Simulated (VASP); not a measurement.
# Ca3Se4 (P1) in VASP: single point with RPBE

Aim: the single point of Ca3Se4 with RPBE.

Program: VASP 6.6.1. These are calculated values, not measurements. Logs are shortened: lines on timing, memory, paths and dates and some standing lists are left out, and cuts for length are marked.

### 1 The cell of the first run

The typed cell holds 7 atoms: a = 4.160 Å, b = 7.187 Å, c = 7.196 Å, α = 108.51°, β = 90.16°, γ = 90.77°.

### 2 Single point, RPBE

POSCAR reads:

```
Ca3Se4
1.0
   -2.9619920000      0.0137150000      2.9207610000
    3.0023970000     -5.8342580000      2.9337370000
    2.9805070000      5.8397970000      2.9667060000
Ca Se
3 4
Direct
    0.0208930000      0.0102080000      0.9831420000
    0.4960680000      0.0027200000      0.5076750000
    0.5188420000      0.4890590000      0.0102550000
    0.9921300000      0.2587870000      0.7571240000
    0.9600950000      0.7593440000      0.2486960000
    0.5162020000      0.2360150000      0.2486210000
    0.4849210000      0.7508640000      0.7393590000
```

INCAR.step1 reads:

```
SYSTEM = Ca3Se4
PREC = Accurate ; ENCUT = 400
EDIFF = 1E-6 ; ISMEAR = -1
SIGMA = 0.1 ; LREAL = .False.
LASPH = .True. ; NELM = 120
ALGO = Normal ; ISIF = 2
LWAVE = .False. ; LCHARG = .True.
GGA = RP ; NBANDS = 36
GGA_COMPAT = .False. ; NEDOS = 2001
LORBIT = 11
```

KPOINTS.step1 reads:

```
Automatic mesh
0
Gamma
  4 3 3
  0.5 0 0.5
```

INCAR.step2 reads:

```
SYSTEM = Ca3Se4
PREC = Accurate ; ENCUT = 400
EDIFF = 1E-6 ; ISMEAR = -5
SIGMA = 0.1 ; LREAL = .False.
LASPH = .True. ; NELM = 120
ALGO = Normal ; ISIF = 2
LWAVE = .False. ; LCHARG = .False.
GGA = RP ; LORBIT = 11
NBANDS = 36 ; NEDOS = 2001
ICHARG = 11 ; GGA_COMPAT = .False.
```

KPOINTS.step2 reads:

```
regular mesh
0
Gamma
  6 5 5
  0 0 0
```

Potentials or basis: VASP PAW PBE potentials, release 64 (Ca_sv, Se).

Run with:

```console
$ cat potpaw_PBE.64/Ca_sv/POTCAR potpaw_PBE.64/Se/POTCAR > POTCAR
$ cp INCAR.step1 INCAR
$ cp KPOINTS.step1 KPOINTS
$ mpirun -np 1 vasp_std > vasp.out
$ cp INCAR.step2 INCAR
$ cp KPOINTS.step2 KPOINTS
$ mpirun -np 1 vasp_std > vasp.out
```

OUTCAR:

```text
SYSTEM = Ca3Se4
   PREC = Accurate
   ENCUT = 400
   EDIFF = 1E-6
   ISMEAR = -5
   LREAL = .False.
   LASPH = .True.
   NELM = 120
   ISIF = 2
   GGA = RP
   LORBIT = 11
   ICHARG = 11

 ion  position               nearest neighbor table
   1  0.021  0.010  0.983-   4 2.78   7 2.88   6 2.91   6 2.97
   2  0.496  0.003  0.508-   7 2.82   6 2.88   5 2.88   4 2.94
   3  0.519  0.489  0.010-   5 2.80   4 2.85   6 2.87   4 2.97
   4  0.992  0.259  0.757-   1 2.78   3 2.85   2 2.94   3 2.97
   5  0.960  0.759  0.249-   3 2.80   2 2.88
   6  0.516  0.236  0.249-   3 2.87   2 2.88   1 2.91   1 2.97
   7  0.485  0.751  0.739-   2 2.82   1 2.88

  LATTYP: Found a triclinic cell.
 ALAT       =     4.1598593159
 B/A-ratio  =     2.6407478412
 C/A-ratio  =     2.2664553368
 COS(alpha) =     0.0012682094
 COS(beta)  =     0.4536464071
 COS(gamma) =     0.7555425739

  Lattice vectors:

 A1 = (  -2.9619920000,   0.0137150000,   2.9207610000)
 A2 = (  -2.9434770000,   5.8672270000,   8.8082280000)
 A3 = (  -8.9448960000,   0.0081760000,  -2.9796820000)

Analysis of symmetry for initial positions (statically):
=====================================================================
 Subroutine PRICEL returns:
 Original cell was already a primitive cell.

 Routine SETGRP: Setting up the symmetry group for a
 triclinic supercell.

 Subroutine GETGRP returns: Found  1 space group operations
 (whereof  1 operations were pure point group operations)
 out of a pool of  2 trial point group operations.

The static configuration has the point symmetry C_1 .

Analysis of symmetry for dynamics (positions and initial velocities):
=====================================================================
 Subroutine PRICEL returns:
 Original cell was already a primitive cell.

 Routine SETGRP: Setting up the symmetry group for a
 triclinic supercell.

 Subroutine GETGRP returns: Found  1 space group operations
 (whereof  1 operations were pure point group operations)
 out of a pool of  2 trial point group operations.

The dynamic configuration has the point symmetry C_1 .

 Subroutine INISYM returns: Found  1 space group operations
 (whereof  1 operations are pure point group operations),
 and found     1 'primitive' translations

----------------------------------------------------------------------------------------

                                     Primitive cell

  volume of cell :     204.0117

  direct lattice vectors                    reciprocal lattice vectors
    -2.961992000  0.013715000  2.920761000    -0.168818547 -0.000799981  0.171178603
     3.002397000 -5.834258000  2.933737000     0.083406804 -0.085743656  0.084986845
     2.980507000  5.839797000  2.966706000     0.083724171  0.085578379  0.084504215

  length of vectors
     4.159859316  7.187472918  7.196387668     0.240421413  0.146735930  0.146541319

  position of ions in fractional coordinates (direct lattice)
     0.020893000  0.010208000  0.983142000
     0.496068000  0.002720000  0.507675000
     0.518842000  0.489059000  0.010255000
     0.992130000  0.258787000  0.757124000
     0.960095000  0.759344000  0.248696000
     0.516202000  0.236015000  0.248621000
     0.484921000  0.750864000  0.739359000

  ion indices of the primitive-cell ions
   primitive index   ion index
                 1           1
                 2           2
                 3           3
                 4           4
                 5           5
                 6           6
                 7           7

----------------------------------------------------------------------------------------

 KPOINTS: regular mesh

Automatic generation of k-mesh.
 Grid dimensions read from file:
 generate k-points for:    6    5    5

 Generating k-lattice:

  Cartesian coordinates                     Fractional coordinates (reciprocal lattice)
    -0.028136424 -0.000133330  0.028529767     0.166666667  0.000000000  0.000000000
     0.016681361 -0.017148731  0.016997369    -0.000000000  0.200000000  0.000000000
     0.016744834  0.017115676  0.016900843     0.000000000  0.000000000  0.200000000

  Length of vectors
     0.040070235  0.029347186  0.029308264

  Shift w.r.t. Gamma in fractional coordinates (k-lattice)
     0.000000000  0.000000000  0.000000000

 TETIRR: Found    448 inequivalent tetrahedra from      900

 Subroutine IBZKPT returns following result:
 ===========================================

 Found     76 irreducible k-points:

 Following reciprocal coordinates:
            Coordinates               Weight
  0.000000  0.000000  0.000000      1.000000
  0.166667  0.000000  0.000000      2.000000
  0.333333  0.000000  0.000000      2.000000
  0.500000  0.000000  0.000000      1.000000
  0.000000  0.200000  0.000000      2.000000
  0.166667  0.200000  0.000000      2.000000
[... 16 lines left out ...]
  0.000000  0.200000  0.200000      2.000000
  0.166667  0.200000  0.200000      2.000000
 [... further k-points ...]
   k-points           NKPTS =     76   k-points in BZ     NKDIM =     76   number of bands    NBANDS=     36
   number of dos      NEDOS =   2001   number of ions     NIONS =      7
   total plane-waves  NPLWV =  64512
   dimension x,y,z NGX =    28 NGY =   48 NGZ =   48
   dimension x,y,z NGXF=    56 NGYF=   96 NGZF=   96
   ions per type =               3   4
   NGX,Y,Z   is equivalent  to a cutoff of  11.19, 11.10, 11.09 a.u.
   NGXF,Y,Z  is equivalent  to a cutoff of  22.38, 22.20, 22.18 a.u.
 SYSTEM =  Ca3Se4
   PREC   = accura    normal or accurate (medium, high low for compatibility)
   ISTART =      0    job   : 0-new  1-cont  2-samecut
   ICHARG =     11    charge: 1-file 2-atom 10-const
   ISPIN  =      1    spin polarized calculation?
   LNONCOLLINEAR =      F non collinear calculations
   LSORBIT =      F    spin-orbit coupling
   LASPH  =      T    aspherical Exc in radial PAW
   ENCUT  =  400.0 eV  29.40 Ry    5.42 a.u.   6.78 11.72 11.74*2*pi/ulx,y,z
   NELM   =    120;   NELMIN=  2; NELMDL=  0     # of ELM steps
   EDIFF  = 0.1E-05   stopping-criterion for ELM
   LREAL  =      F    real-space projection
   EDIFFG = 0.1E-04   stopping-criterion for IOM
   NSW    =      0    number of steps for IOM
   IBRION =     -1    ionic relax: 0-MD 1-quasi-New 2-CG
   NFREE  =      0    steps in history (QN), initial steepest desc. (CG)
   ISIF   =      2    stress and relaxation
   ISYM   =      2    0-nonsym 1-usesym 2-fastsym
   POTIM  = 0.5000    time-step for ionic-motion
   TEBEG  =    0.0;   TEEND  =   0.0 temperature during run
   PSTRESS=    0.0 pullay stress
   NELECT =      54.0000    total number of electrons
   NUPDOWN=      -1.0000    fix difference up-down
   EMIN   =  10.00;   EMAX   =-10.00  energy-range for DOS
   EFERMI =   0.00;   METHOD = LEGACY
   ISMEAR =    -5;   SIGMA  =   0.10  broadening in eV -4-tet -1-fermi 0-gaus
   EFERMI_NEDOS =   21; number of points for ismear=-14 and -15
   IALGO  =     38    algorithm
   IMIX   =      4    mixing-type and parameters
     AMIX     =   0.40;   BMIX     =  1.00
     AMIX_MAG =   1.60;   BMIX_MAG =  1.00
  volume/ion in A,a.u.               =      29.14       196.68
  Fermi-wavevector in a.u.,A,eV,Ry     =   1.051125  1.986338 15.032587  1.104864
  Thomas-Fermi vector in A             =   2.186156
   LORBIT       =     11    0 simple, 1 ext, 2 COOP (PROOUT), +10 PAW based schemes
   GGA     = RP    functional components
   LHFCALC =     F    Hartree Fock is set to
   AEXX    =    0.0000 exact exchange contribution
   IVDW    =     0    specifies the selected vdW correction
   LEPSILON=     F    determine dielectric tensor
   LRPA    =     F    only Hartree local field effects (RPA)
 non-spin polarized calculation
 Fermi weights with tetrahedron method with Bloechl corrections
  energy-cutoff  :      400.00
  volume of cell :      204.01
 maximum number of plane-waves:      3727

 number of electron      53.9999992 magnetization

 Free energy of the ion-electron system (eV)
  ---------------------------------------------------
  ext. energy  EPLUGINS =         0.00000000
  ---------------------------------------------------
  free energy    TOTEN  =       -27.28606337 eV

  energy without entropy =      -27.28606337  energy(sigma->0) =      -27.28606337

 E-fermi :   1.1050     XC(G=0):  -8.3649

 val. band max:        1.1975988357   @ k =   0.0000   0.2000   0.0000
 cond. band min:       1.0991952643   @ k =   0.0000   0.4000   0.4000
 fundamental gap:     -0.0984035714
 Fermi energy:         1.1050401748

 k-point     1 :       0.0000    0.0000    0.0000
  band No.  band energies     occupation
      1     -38.3729      2.00000
      2     -38.2534      2.00000
      3     -38.0611      2.00000
      4     -19.3780      2.00000
      5     -19.3559      2.00000
      6     -19.3315      2.00000
[... 28 lines left out ...]
     35       6.4435      0.00000
     36       6.6228      0.00000

 k-point     2 :       0.1667    0.0000    0.0000
  band No.  band energies     occupation
      1     -38.3723      2.00000
      2     -38.2528      2.00000
      3     -38.0605      2.00000
      4     -19.3724      2.00000
      5     -19.3551      2.00000
      6     -19.3450      2.00000
[... 28 lines left out ...]
     35       6.6408      0.00000
     36       6.7925      0.00000
[... 817 lines left out ...]
     35       6.7565      0.00000
     36       6.9026      0.00000

 k-point    24 :       0.1667    0.2000    0.2000
  band No.  band energies     occupation
      1     -38.3723      2.00000
      2     -38.2528      2.00000
      3     -38.0605      2.00000
      4     -19.3654      2.00000
      5     -19.3541      2.00000
      6     -19.3445      2.00000
[... 28 lines left out ...]
     35       6.6445      0.00000
     36       6.7025      0.00000

 [... further k-points ...]

------------------------ aborting loop because EDIFF is reached ----------------------------------------

  FORCE on cell =-STRESS in cart. coord.  units (eV):
  Direction    XX          YY          ZZ          XY          YZ          ZX
  --------------------------------------------------------------------------------------
  -------------------------------------------------------------------------------------
  Total        2.6343117      4.8920750      2.5999865     -0.0244529     -0.1586331     -0.3074256
  in kB       20.6881997     38.4192283     20.4186309     -0.1920372     -1.2458032     -2.4143239
  external PRESSURE =      26.5086863 kB  Pullay stress =       0.0000000 kB

 VOLUME and BASIS-vectors are now :
 -----------------------------------------------------------------------------
  energy-cutoff  :      400.00
  volume of cell :      204.01
      direct lattice vectors                 reciprocal lattice vectors
    -2.961992000  0.013715000  2.920761000    -0.168818547 -0.000799981  0.171178603
     3.002397000 -5.834258000  2.933737000     0.083406804 -0.085743656  0.084986845
     2.980507000  5.839797000  2.966706000     0.083724171  0.085578379  0.084504215

 POSITION                                       TOTAL-FORCE (eV/Angst)
 -----------------------------------------------------------------------------------
      2.89903      5.68208      3.00766         0.243797      0.794330     -0.292676
      0.05195      2.95565      2.96300         0.177106     -0.308912     -0.194425
     -0.03789     -2.78629      2.98061         0.482606     -0.500628     -0.334065
      0.09491      2.92523      5.90315        -0.313707     -0.357788      0.052981
      0.17730     -2.96471      5.76973        -0.422852     -0.057960      0.544069
     -0.07936      0.08200      2.93769        -0.108295     -0.069367     -0.001946
      3.02172     -0.05638      5.81264        -0.058654      0.500325      0.226063
 -----------------------------------------------------------------------------------
    total drift:                               -0.002133     -0.018624     -0.000096

  FREE ENERGIE OF THE ION-ELECTRON SYSTEM (eV)
  ---------------------------------------------------
  free  energy   TOTEN  =       -27.2860633719 eV

  energy  without entropy=      -27.2860633719  energy(sigma->0) =      -27.28606337

 total charge

# of ion       s       p       d       tot
------------------------------------------
    1        2.042   5.857   0.276   8.176
    2        2.036   5.860   0.248   8.143
    3        2.035   5.858   0.242   8.135
    4        1.443   2.470   0.007   3.919
    5        1.448   2.412   0.005   3.865
    6        1.458   2.356   0.006   3.820
    7        1.461   2.328   0.006   3.795
--------------------------------------------------
tot         11.922  27.142   0.791  39.854
```

Run time: 4.9 min. Hardware: 1 thread of Intel Xeon (Emerald Rapids), shared host; peak memory 0.43 GiB.

What came out:

- Valence electrons inside the program's atomic spheres: Ca 8.18, 8.14, 8.13; Se 3.92, 3.87, 3.82, 3.79

Levels at points of the mesh, in eV from the Fermi level:
```tsv
k point	band 25	band 26	band 27	band 28	band 29	band 30
(0.00, 0.00, 0.00)	-0.16	0.47	0.51	0.52	3.10	4.38
(0.50, 0.00, 0.00)	-0.78	-0.76	-0.61	-0.12	4.78	4.84
```

Caveat: the k points lie up to 0.38 Å⁻¹ apart; the PAW data sets were made with another functional, which shifts forces and pressure a little.
